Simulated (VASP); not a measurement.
A run of VASP 6.6.1 is set up as follows.

The input INCAR:

```
SYSTEM = Al6Ru
ALGO = Normal ; EDIFF = 1E-6
ENCUT = 500 ; GGA = PS
GGA_COMPAT = .False. ; ISIF = 2
ISMEAR = 0 ; LASPH = .True.
LCHARG = .False. ; LREAL = .False.
LWAVE = .False. ; NBANDS = 45
NELM = 120 ; PREC = Accurate
SIGMA = 0.1
```

File KPOINTS:

```
k-points
0
Gamma
  4 4 2
  0 0 0
```

The input POSCAR:

```
Al6Ru
1.0
    3.7297716873     -3.2601280980      0.0000000000
    3.7297716873      3.2601280980      0.0000000000
    0.0000000000      0.0000000000      8.9130046800
Al Ru
12 2
Direct
    0.3190148800      0.3190148800      0.0000000000
    0.6809851200      0.6809851200      0.5000000000
    0.6809851200      0.6809851200      0.0000000000
    0.3190148800      0.3190148800      0.5000000000
    0.8571994000      0.1428006000      0.0984101400
    0.1428006000      0.8571994000      0.5984101400
    0.8571994000      0.1428006000      0.4015898600
    0.1428006000      0.8571994000      0.9015898600
    0.0210455800      0.6172270000      0.2500000000
    0.9789544200      0.3827730000      0.7500000000
    0.3827730000      0.9789544200      0.2500000000
    0.6172270000      0.0210455800      0.7500000000
    0.5350265800      0.4649734200      0.2500000000
    0.4649734200      0.5350265800      0.7500000000
```

Potentials or basis: VASP PAW PBE potentials, release 64 (Al, Ru_pv).

Launch:

```sh
$ cat potpaw_PBE.64/Al/POTCAR potpaw_PBE.64/Ru_pv/POTCAR > POTCAR
$ mpirun -np 1 vasp_std > vasp.out
```

**Question.** What does it give for the band gap on the k mesh?

**Answer.** Zero (bands 32 and 33 overlap by 0.28 eV).

**Question.** Estimate the largest force.

**Answer.** 0.082 eV/Å.

**Question.** What does it give for the pressure?

**Answer.** 0.6 GPa.

Stress tensor (GPa, compression positive):
```
 0.80  0.00  0.00
 0.00  1.07  0.00
 0.00  0.00 -0.03
```

Caveat: the PAW data sets were made with another functional, which shifts forces and pressure a little.

The PBEsol single point behind this (14 atoms in its input) needed 92 s of wall time on one MPI rank of Intel Xeon (Emerald Rapids). The host was shared, so the time is rough.
